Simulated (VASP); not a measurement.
The system is TiTl2Te3.

```xyz
6
Lattice="4.1000 0.0000 0.0000 -2.0500 3.5507 0.0000 0.0000 0.0000 11.9500" Properties=species:S:1:pos:R:3 pbc="T T T"
Ti    0.0000    0.0000    0.0000
Tl    0.0000    2.3671    7.9467
Tl    2.0500    1.1836    4.0033
Te    0.0000    2.3671    1.6133
Te    2.0500    1.1836   10.3367
Te    0.0000    0.0000    5.9750
```

- Program: VASP 6.6.1
- Task: relaxation of cell and atoms
- Functional: PBE
- Potentials or basis: VASP PAW PBE potentials, release 64 (Ti_sv, Tl_d, Te)
- Cutoff: 600 eV
- k mesh: 5 × 5 × 2
- Occupations: gaussian, width 0.2 eV
- Spin: no spin polarisation

At the start: pressure 2.5 GPa; volume 28.99 Å³/atom.

Problem. How do energy, volume and symmetry change on relaxing?

Solution. Over 7 steps the energy falls by 33.7 meV/atom and the volume is 32.02 Å³/atom (+10.4 %); space group P-3m1 (No. 164, to 0.1 Å) before and after.

The path:
```tsv
step	energy change (eV)	largest force (eV/Å)	pressure (GPa)	volume (Å³)
1	0.0000	0.4455	2.54	173.97
2	-0.1035	0.6266	-0.30	185.77
3	-0.1037	0.6328	-0.37	186.19
4	-0.1442	0.4556	-0.24	186.93
5	-0.1919	0.0471	0.17	188.58
6	-0.1945	0.0765	0.31	189.06
7	-0.2024	0.0256	-0.18	192.09
```

Final structure:
```
CELL_PARAMETERS angstrom
4.17235 0.00000 0.00000
-2.08617 3.61336 0.00000
0.00000 0.00000 12.74141
ATOMIC_POSITIONS crystal
Ti 0.00000 0.00000 0.00000
Tl 0.33333 0.66667 0.66426
Tl 0.66667 0.33333 0.33574
Te 0.33333 0.66667 0.12107
Te 0.66667 0.33333 0.87893
Te 0.00000 0.00000 0.50000
```

Time and hardware: the PBE cell relaxation behind this (6 atoms in its input) took 18 min on one MPI rank of virtual AMD Turin. Launch command: `mpirun -np 1 vasp_std > vasp.out`. The host was shared with other jobs.
